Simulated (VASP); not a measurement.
Nb, 1 atom in the cell. The structure is cubic, space group Im-3m (No. 229). Conventional cell: a = 3.310 Å, b = 3.310 Å, c = 3.310 Å, α = 90.00°, β = 90.00°, γ = 90.00°. Within 3.8 Å of Nb (site symmetry m-3m) lie 14 Nb at 2.87 to 3.31 Å. 

* Program: VASP 6.6.1
* Task: electric field gradients
* Functional: PBE
* Potentials or basis: VASP PAW PBE potentials, release 64 (Nb_sv)
* Cutoff: 520 eV
* k mesh: 16 × 16 × 16
* Occupations: fermi-dirac, width 0.08 eV
* Spin: no spin polarisation
* Dipole correction: no
* Further INCAR settings: ALGO = Normal; EDIFF = 1e-08; NBANDS = 12

Potentials or basis: VASP PAW PBE potentials, release 64 (Nb_sv).

Command:

```console
$ cat potpaw_PBE.64/Nb_sv/POTCAR > POTCAR
$ mpirun -np 1 vasp_std > vasp.out
```

Hardware: 1 thread of Intel(R) Xeon(R) 6975P-C (Granite Rapids), on a shared host.

Q: Estimate the wall time of this run.

A: Run time: 12 s on 1 thread of Intel(R) Xeon(R) 6975P-C (Granite Rapids), on a shared host, peak memory 0.15 GiB. Counts: scf iterations 15, k points 145.
